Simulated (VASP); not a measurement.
# Os (Fd-3m) in VASP: further runs, part 3 of 3

VASP 6.6.1. The steps go on from the part before.

### 5 Single point, LDA

This run uses another cell than the first one, of 20.48 Å³/atom.

INCAR

```
  PREC = Accurate
  ENCUT = 520
  EDIFF = 1E-6
  ISMEAR = 0
  SIGMA = 0.05
  LREAL = F
  LASPH = T
  NELM = 100
  ALGO = Normal
  ISIF = 2
  LWAVE = F
  LCHARG = F
  GGA = CA
  NBANDS = 15
```

KPOINTS

```
Automatic mesh
0
Gamma
  15 15 15
```

POSCAR

```
Os
1.0
    0.0000000000      2.7357696085      2.7357696085
    2.7357696085      0.0000000000      2.7357696085
    2.7357696085      2.7357696085      0.0000000000
Os
2
Direct
    0.0000000000      0.0000000000      0.0000000000
    0.2500000000      0.2500000000      0.2500000000
```

Potentials or basis: VASP PAW LDA potentials, release 64 (Os).

Command:

```console
$ cat potpaw_LDA.64/Os/POTCAR > POTCAR
$ mpirun -np 1 vasp_std > vasp.out
```

OUTCAR:

```text
PREC = Accurate
   ENCUT = 520
   EDIFF = 1E-6
   ISMEAR = 0
   LREAL = F
   LASPH = T
   NELM = 100
   ISIF = 2
   GGA = CA

 ion  position               nearest neighbor table
   1  0.000  0.000  0.000-   2 2.37   2 2.37   2 2.37   2 2.37
   2  0.250  0.250  0.250-   1 2.37   1 2.37   1 2.37   1 2.37

  LATTYP: Found a face centered cubic cell.
 ALAT       =     5.4715392170

  Lattice vectors:

 A1 = (   0.0000000000,   2.7357696085,   2.7357696085)
 A2 = (   2.7357696085,   0.0000000000,   2.7357696085)
 A3 = (   2.7357696085,   2.7357696085,   0.0000000000)

Analysis of symmetry for initial positions (statically):
=====================================================================
 Subroutine PRICEL returns:
 Original cell was already a primitive cell.

 Routine SETGRP: Setting up the symmetry group for a
 face centered cubic supercell.

 Subroutine GETGRP returns: Found 48 space group operations
 (whereof 24 operations were pure point group operations)
 out of a pool of 48 trial point group operations.

The static configuration has the point symmetry T_d .
 The point group associated with its full space group is O_h .

Analysis of symmetry for dynamics (positions and initial velocities):
=====================================================================
 Subroutine PRICEL returns:
 Original cell was already a primitive cell.

 Routine SETGRP: Setting up the symmetry group for a
 face centered cubic supercell.

 Subroutine GETGRP returns: Found 48 space group operations
 (whereof 24 operations were pure point group operations)
 out of a pool of 48 trial point group operations.

The dynamic configuration has the point symmetry T_d .
 The point group associated with its full space group is O_h .

 Subroutine INISYM returns: Found 48 space group operations
 (whereof 24 operations are pure point group operations),
 and found     1 'primitive' translations

----------------------------------------------------------------------------------------

                                     Primitive cell

  volume of cell :      40.9514

  direct lattice vectors                    reciprocal lattice vectors
     0.000000000  2.735769609  2.735769609    -0.182763928  0.182763928  0.182763928
     2.735769609  0.000000000  2.735769609     0.182763928 -0.182763928  0.182763928
     2.735769609  2.735769609  0.000000000     0.182763928  0.182763928 -0.182763928

  length of vectors
     3.868962484  3.868962484  3.868962484     0.316556409  0.316556409  0.316556409

  position of ions in fractional coordinates (direct lattice)
     0.000000000  0.000000000  0.000000000
     0.250000000  0.250000000  0.250000000

  ion indices of the primitive-cell ions
   primitive index   ion index
                 1           1
                 2           2

----------------------------------------------------------------------------------------

 KPOINTS: Automatic mesh

Automatic generation of k-mesh.
 Grid dimensions read from file:
 generate k-points for:   15   15   15

 Generating k-lattice:

  Cartesian coordinates                     Fractional coordinates (reciprocal lattice)
    -0.012184262  0.012184262  0.012184262     0.066666667  0.000000000  0.000000000
     0.012184262 -0.012184262  0.012184262     0.000000000  0.066666667  0.000000000
[... 42 lines left out ...]
   total plane-waves  NPLWV =  27000
   dimension x,y,z NGX =    30 NGY =   30 NGZ =   30
   dimension x,y,z NGXF=    60 NGYF=   60 NGZF=   60
   ions per type =               2
   NGX,Y,Z   is equivalent  to a cutoff of  12.89, 12.89, 12.89 a.u.
   NGXF,Y,Z  is equivalent  to a cutoff of  25.78, 25.78, 25.78 a.u.
 SYSTEM =  unknown system
   PREC   = accura    normal or accurate (medium, high low for compatibility)
   ISTART =      0    job   : 0-new  1-cont  2-samecut
   ICHARG =      2    charge: 1-file 2-atom 10-const
   ISPIN  =      1    spin polarized calculation?
   LNONCOLLINEAR =      F non collinear calculations
   LSORBIT =      F    spin-orbit coupling
   LASPH  =      T    aspherical Exc in radial PAW
   ENCUT  =  520.0 eV  38.22 Ry    6.18 a.u.   7.19  7.19  7.19*2*pi/ulx,y,z
   NELM   =    100;   NELMIN=  2; NELMDL= -5     # of ELM steps
   EDIFF  = 0.1E-05   stopping-criterion for ELM
   LREAL  =      F    real-space projection
   EDIFFG = 0.1E-04   stopping-criterion for IOM
   NSW    =      0    number of steps for IOM
   IBRION =     -1    ionic relax: 0-MD 1-quasi-New 2-CG
   NFREE  =      0    steps in history (QN), initial steepest desc. (CG)
   ISIF   =      2    stress and relaxation
   ISYM   =      2    0-nonsym 1-usesym 2-fastsym
   POTIM  = 0.5000    time-step for ionic-motion
   TEBEG  =    0.0;   TEEND  =   0.0 temperature during run
   PSTRESS=    0.0 pullay stress
   NELECT =      16.0000    total number of electrons
   NUPDOWN=      -1.0000    fix difference up-down
   EMIN   =  10.00;   EMAX   =-10.00  energy-range for DOS
   EFERMI =   0.00;   METHOD = LEGACY
   ISMEAR =     0;   SIGMA  =   0.05  broadening in eV -4-tet -1-fermi 0-gaus
   EFERMI_NEDOS =   21; number of points for ismear=-14 and -15
   IALGO  =     38    algorithm
   IMIX   =      4    mixing-type and parameters
     AMIX     =   0.40;   BMIX     =  1.00
     AMIX_MAG =   1.60;   BMIX_MAG =  1.00
  volume/ion in A,a.u.               =      20.48       138.18
  Fermi-wavevector in a.u.,A,eV,Ry     =   1.196810  2.261643 19.488370  1.432355
  Thomas-Fermi vector in A             =   2.332741
   LORBIT       =      0    0 simple, 1 ext, 2 COOP (PROOUT), +10 PAW based schemes
   GGA     = CA    functional components
   LHFCALC =     F    Hartree Fock is set to
   AEXX    =    0.0000 exact exchange contribution
   IVDW    =     0    specifies the selected vdW correction
   LEPSILON=     F    determine dielectric tensor
   LRPA    =     F    only Hartree local field effects (RPA)
 non-spin polarized calculation
 Gauss-broadening in eV      SIGMA  =   0.05
  energy-cutoff  :      520.00
  volume of cell :       40.95
 maximum number of plane-waves:      1121
 NGX is ok and might be reduce to    30

 number of electron      15.9999999 magnetization

 Free energy of the ion-electron system (eV)
  ---------------------------------------------------
  ext. energy  EPLUGINS =         0.00000000
  ---------------------------------------------------
  free energy    TOTEN  =       -22.41697463 eV

  energy without entropy =      -22.41462979  energy(sigma->0) =      -22.41580221

 E-fermi :   4.6995     XC(G=0): -11.6714

 val. band max:        4.6943782104   @ k =   0.3333   0.2000   0.0000
 cond. band min:       4.7060045106   @ k =  -0.2000   0.1333   0.0000
 fundamental gap:      0.0116263002
 Fermi energy:         4.6995366758

 k-point     1 :       0.0000    0.0000    0.0000
  band No.  band energies     occupation
      1      -3.0966      2.00000
      2       0.2783      2.00000
      3       0.2783      2.00000
      4       0.9947      2.00000
      5       0.9947      2.00000
      6       0.9947      2.00000
      7       4.1008      2.00000
      8       4.1008      2.00000
      9       4.1008      2.00000
     10       7.4077      0.00000
     11       7.4077      0.00000
     12      16.0885      0.00000
     13      16.3240      0.00000
     14      17.6771      0.00000
[... 401 lines left out ...]
      2      -0.3255      2.00000
      3       0.5768      2.00000
      4       0.9514      2.00000
      5       1.0404      2.00000
      6       1.7652      2.00000
      7       2.8804      2.00000
      8       4.3303      2.00000
      9       4.4030      2.00000
     10       6.7866      0.00000
     11       7.6672      0.00000
     12      14.4743      0.00000
     13      15.3088      0.00000
     14      15.3782      0.00000
     15      16.3597      0.00000

 [... further k-points ...]

------------------------ aborting loop because EDIFF is reached ----------------------------------------

  FORCE on cell =-STRESS in cart. coord.  units (eV):
  Direction    XX          YY          ZZ          XY          YZ          ZX
  --------------------------------------------------------------------------------------
  -------------------------------------------------------------------------------------
  Total       -0.3731951     -0.3731951     -0.3731951      0.0000000      0.0000000     -0.0000000
  in kB      -14.6008453    -14.6008453    -14.6008453      0.0000000      0.0000000     -0.0000000
  external PRESSURE =     -14.6008453 kB  Pullay stress =       0.0000000 kB

 VOLUME and BASIS-vectors are now :
 -----------------------------------------------------------------------------
  energy-cutoff  :      520.00
  volume of cell :       40.95
      direct lattice vectors                 reciprocal lattice vectors
     0.000000000  2.735769609  2.735769609    -0.182763928  0.182763928  0.182763928
     2.735769609  0.000000000  2.735769609     0.182763928 -0.182763928  0.182763928
     2.735769609  2.735769609  0.000000000     0.182763928  0.182763928 -0.182763928

 POSITION                                       TOTAL-FORCE (eV/Angst)
 -----------------------------------------------------------------------------------
      0.00000      0.00000      0.00000         0.000000      0.000000     -0.000000
      1.36788      1.36788      1.36788        -0.000000     -0.000000      0.000000
 -----------------------------------------------------------------------------------
    total drift:                                0.000000     -0.000000      0.000000

  FREE ENERGIE OF THE ION-ELECTRON SYSTEM (eV)
  ---------------------------------------------------
  free  energy   TOTEN  =       -22.4169746270 eV

  energy  without entropy=      -22.4146297862  energy(sigma->0) =      -22.41580221
```

It took 60 s on 1 thread of Intel Xeon Platinum 8259CL at 2.50GHz (Skylake/Cascade Lake), shared host; peak memory 0.19 GiB.

Results:

| Quantity | Value |
| --- | --- |
| Free energy | -22.4170 eV |
| Pressure | -1.5 GPa |
| Band gap on the k mesh | zero (bands 8 and 9 overlap by 1.12 eV) |

Levels at points of the mesh, in eV from the Fermi level:
```
           k point  band 6  band 7  band 8  band 9  band 10  band 11
(0.00, 0.00, 0.00)   -3.70   -0.60   -0.60   -0.60     2.71     2.71
```

Caveat: spin-orbit coupling is left out, which moves the levels of the heavy elements.

### 6 Relaxation of cell and atoms, LDA

This run uses another cell than the first one, of 18.19 Å³/atom.

INCAR

```
SYSTEM = Os
PREC = Accurate
ENCUT = 600
EDIFF = 1E-6
ISMEAR = 0
SIGMA = 0.05
LREAL = .FALSE.
LASPH = .TRUE.
NELM = 100
ALGO = Normal
ISIF = 3
LWAVE = .FALSE.
LCHARG = .FALSE.
IBRION = 2
NSW = 60
EDIFFG = -0.01
```

KPOINTS

```
Automatic mesh
0
G
  15 15 15
  0 0 0
```

POSCAR

```
Os
1.0
    0.0000000000      2.6300000000      2.6300000000
    2.6300000000      0.0000000000      2.6300000000
    2.6300000000      2.6300000000      0.0000000000
Os
2
Direct
    0.0000000000      0.0000000000      0.0000000000
    0.2500000000      0.2500000000      0.2500000000
```

Potentials or basis: VASP PAW LDA potentials, release 64 (Os).

Command:

```console
$ cat potpaw_LDA.64/Os/POTCAR > POTCAR
$ mpirun -np 1 vasp_std > vasp.out
```

It took 3.2 min on 1 thread of Intel Xeon Platinum 8259CL at 2.50GHz (Skylake/Cascade Lake), shared host; peak memory 0.2 GiB.

The run converged. Its results:

* Free energy: -22.4186 eV
* Relaxed volume: 20.35 Å³/atom
* Relaxed cell: a = 3.861 Å, b = 3.861 Å, c = 3.861 Å, α = 60.00°, β = 60.00°, γ = 60.00°
* Space group after relaxing (to 0.1 Å): Fd-3m (No. 227)
* Pressure after relaxing: 0.0 GPa
* Band gap on the k mesh: zero (bands 8 and 9 overlap by 1.13 eV)

Final structure:
```
Os
1.0
     0.00000    2.73017    2.73017
     2.73017    0.00000    2.73017
     2.73017    2.73017    0.00000
Os
2
Direct
  0.00000 0.00000 0.00000
  0.25000 0.25000 0.25000
```

Levels at points of the mesh, in eV from the Fermi level:
```tsv
k point	band 4	band 5	band 6	band 7	band 8	band 9	band 10	band 11	band 12
(0.00, 0.00, 0.00)	-3.73	-3.73	-3.73	-0.60	-0.60	-0.60	2.74	2.74	11.41
```

Caveat: spin-orbit coupling is left out, which moves the levels of the heavy elements.

### 7 Summary

| task | cell | cutoff (eV) | gap on the mesh (eV) | pressure (GPa) |
| --- | --- | --- | --- | --- |
| single point | a = 3.740 Å, angles 60.0°, 2 atoms | 520 | none | 27.3 |
| single point | a = 3.776 Å, angles 60.0°, 2 atoms | 520 | none | 17.8 |
| single point | a = 3.819 Å, angles 60.0°, 2 atoms | 520 | none | 8.1 |
| single point | a = 3.869 Å, angles 60.0°, 2 atoms | 520 | none | -1.5 |
| relaxation of cell and atoms | relaxed from a = 3.719 Å, angles 60.0°, 2 atoms | 600 | none | 0.0 |

Alike in all rows: level LDA; potentials or basis VASP PAW LDA potentials, release 64 (Os); no spin polarisation; k mesh 15 × 15 × 15; smearing gaussian 0.05 eV.

Caveats: spin-orbit coupling is left out, which moves the levels of the heavy elements; the cell stands under pressure (at least some runs).

Absolute energies hang on the potentials; compare differences alone.
